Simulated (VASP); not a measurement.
Wanted: the native input for a VASP 6.6.1 run.

- Task: relaxation of the atoms
- Functional: PBEsol
- Potentials or basis: VASP PAW PBE potentials, release 64 (Si)
- Cutoff: 450 eV
- k mesh: 10 × 10 × 10
- Occupations: gaussian, width 0.02 eV
- Spin: no spin polarisation
- Dipole correction: no
- Further INCAR settings: ALGO = Normal; EDIFF = 1e-07; IBRION = 2; EDIFFG = -0.002; NSW = 60

The structure of Si lies in POSCAR:

```
Si
1.0
   -0.0202737148      2.7236251359      2.7438988507
    2.7236251359     -0.0202737148      2.7438988507
    2.7033514210      2.7033514210      0.0000000000
Si
2
Direct
   -0.0010266430     -0.0010266430      0.0010266430
    0.2510266430      0.2510266430      0.2489733570
```

This cell differs from its parent crystal: strained cell.

These files were run (other wordings do the same):

INCAR

```
  PREC = Accurate
  ENCUT = 450
  EDIFF = 1E-7
  ISMEAR = 0
  SIGMA = 0.02
  LREAL = False
  LASPH = True
  NELM = 120
  ALGO = Normal
  ISIF = 2
  LWAVE = False
  LCHARG = False
  GGA = PS
  IBRION = 2
  NSW = 60
  EDIFFG = -0.002
  GGA_COMPAT = False
  NELMIN = 4
```

KPOINTS

```
Automatic mesh
0
Gamma
  10 10 10
```

Potentials or basis: VASP PAW PBE potentials, release 64 (Si).

Run with:

```bash
$ cat potpaw_PBE.64/Si/POTCAR > POTCAR
$ mpirun -np 1 vasp_std > vasp.out
```

It gave:

The energy gained by relaxing is 0.0 meV/atom, the ionic steps are 3 and the pressure after relaxing is -1.3 GPa. The band gap on the k mesh is 0.39 eV (least direct gap 2.33 eV).

Caveat: the cell differs from its parent crystal (strained cell); the PAW data sets were made with another functional, which shifts forces and pressure a little.

Wall time 98 s on 1 thread of Oxide Virtual Turin-like Processor (shared host), peak memory 0.14 GiB.
